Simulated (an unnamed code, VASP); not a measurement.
One calculation of Li3Br, two programs

Contents of INCAR:

```
SYSTEM = Li3Br
  PREC = Accurate
  ENCUT = 600
  EDIFF = 1E-6
  ISMEAR = 0
  SIGMA = 0.1
  LREAL = .FALSE.
  LASPH = .TRUE.
  NELM = 60
  ALGO = Normal
  ISIF = 3
  LWAVE = .FALSE.
  LCHARG = .FALSE.
  GGA = PE
  IBRION = 2
  NSW = 90
  EDIFFG = -0.04
```

Contents of KPOINTS:

```
Automatic mesh
0
G
  6 4 4
  0 0 0
```

Contents of POSCAR:

```
Li3Br
1.0
    3.1551552500      0.0000000000      0.0000000000
    0.0000000000      4.4223996858      0.0000000000
   -0.9961931696      0.0000000000      4.8390099957
Li Br
3 1
Direct
    0.2628015504      0.7500000000      0.3333333333
    0.2628015504      0.2500000000      0.3333333333
    0.4846662601      0.0000000000      0.6666666667
    0.3333333333      0.0000000000      0.0000000000
```

Input for the unnamed code:

```yaml
crystal:
  lattice:
    - [3.15515525, 0.0, 0.0]
    - [0.0, 4.4223996858, 0.0]
    - [-0.9961931696, 0.0, 4.8390099957]
  atoms:
    - { symbol: Li, position: [0.2628015504, 0.75, 0.3333333333] }
    - { symbol: Li, position: [0.2628015504, 0.25, 0.3333333333] }
    - { symbol: Li, position: [0.4846662601, 0.0, 0.6666666667] }
    - { symbol: Br, position: [0.3333333333, 0.0, 0.0] }
basis:
  ecutwfc: 420
kpoints:
  mp_grid: { grid: [6, 4, 4] }
hamiltonian:
  xc: pbe
scf:
  occupations: { method: gaussian, width: 0.1 }
  lower_state_search: "off"
output:
  forces: true
  stress: true
  eigenvalues: true
relax:
  adjacent_minimum: "off"
  f_tol: 0.04
  max_steps: 70
  cell: { stress_tol: 0.4 }
```

Alike in both runs: task relaxation of cell and atoms; functional PBE; k mesh 6 × 4 × 4; occupations gaussian, width 0.1 eV; no spin polarisation.

|  | VASP | unnamed code |
| --- | --- | --- |
| version | VASP 6.6.1 | unnamed code |
| potentials or method | VASP PAW PBE potentials, release 64 (Li_sv, Br), cutoff 600 eV | scalar-relativistic, plane waves, PAW |
| valence electrons in the cell | 16 | 16 |

|  | VASP | unnamed code | unnamed code less VASP |
| --- | --- | --- | --- |
| gap on the k mesh at the Fermi level, each at its own relaxed structure (eV) | none | none | - |
| relaxed volume (Å³/atom) | 28.54 | 32.98 | +4.438 |
| relaxed cell length with the largest relative difference (Å) | 5.358 | 5.790 | +0.4325 |

A gap of «none» marks a metal or a gap that the smearing closes. One of these differences is far larger than is usual between the two programs; its cause wasn't traced.

Noted on VASP's run: the cutoff is short for stress, so the pressure is rough; the volume moved by over 15 %.

Cost of the runs:

- unnamed code: 106 s of wall time on 1 thread of an Intel Xeon Platinum 8259CL (Skylake/Cascade Lake), started by `dft run input.yaml --threads 1 --pin off --max-ram 2560MiB --backend cpu --events-out ev --progress --plain --runs-dir out`.

Each time is that of a single run on a host shared with other jobs, which can slow it. The unnamed code's time covers its whole relaxation, of 14 steps. The unnamed code was a development build.
